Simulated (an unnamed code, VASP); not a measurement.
**CaB6 in VASP and in the unnamed code**

```
Ca B
1.0
     4.37166    0.00813    0.06765
     0.85317    4.29436   -0.19430
     0.47104    0.77303    4.74415
Ca B
1 6
Direct
  0.00000 0.00000 0.50000
  0.61148 0.60997 0.72546
  0.61518 0.61599 0.39061
  0.38852 0.39003 0.27454
  0.61639 0.61585 0.05756
  0.38361 0.38415 0.94244
  0.38482 0.38401 0.60939
```

Alike in both runs: functional PBE; k mesh 10 × 10 × 8; occupations gaussian, width 0.1 eV; no spin polarisation.

The unnamed code relaxed the structure, and its values are those at the end. VASP's run is a single point on that final structure, the one shown.

|  | VASP | unnamed code |
| --- | --- | --- |
| version | VASP 6.6.1 | unnamed code |
| potentials or method | VASP PAW PBE potentials, release 64 (Ca_sv, B) | scalar-relativistic, plane waves, PAW |
| plane-wave cutoff (eV) | 520 | 420 |
| valence electrons in the cell | 28 | 28 |

|  | VASP | unnamed code | unnamed code less VASP |
| --- | --- | --- | --- |
| gap on the k mesh at the Fermi level (eV) | none | none | - |
| pressure (GPa) | 0.1 | 0.0 | -0.08 |
| rms of the force components (eV/Å) | 0.004 | 0.001 | -0.0030 |

A gap of «none» marks a metal or a gap that the smearing closes.

Run times:

- unnamed code: 203 s of wall time on 1 thread of an Arm Neoverse V1, started by `dft run input.yaml --threads 1 --pin off --max-ram 2560MiB --backend cpu --events-out ev --progress --plain --runs-dir out`.

Each run was timed once on a host shared with other jobs, which can slow it. The unnamed code's time covers its whole relaxation, of 5 steps. The unnamed code was a development build.
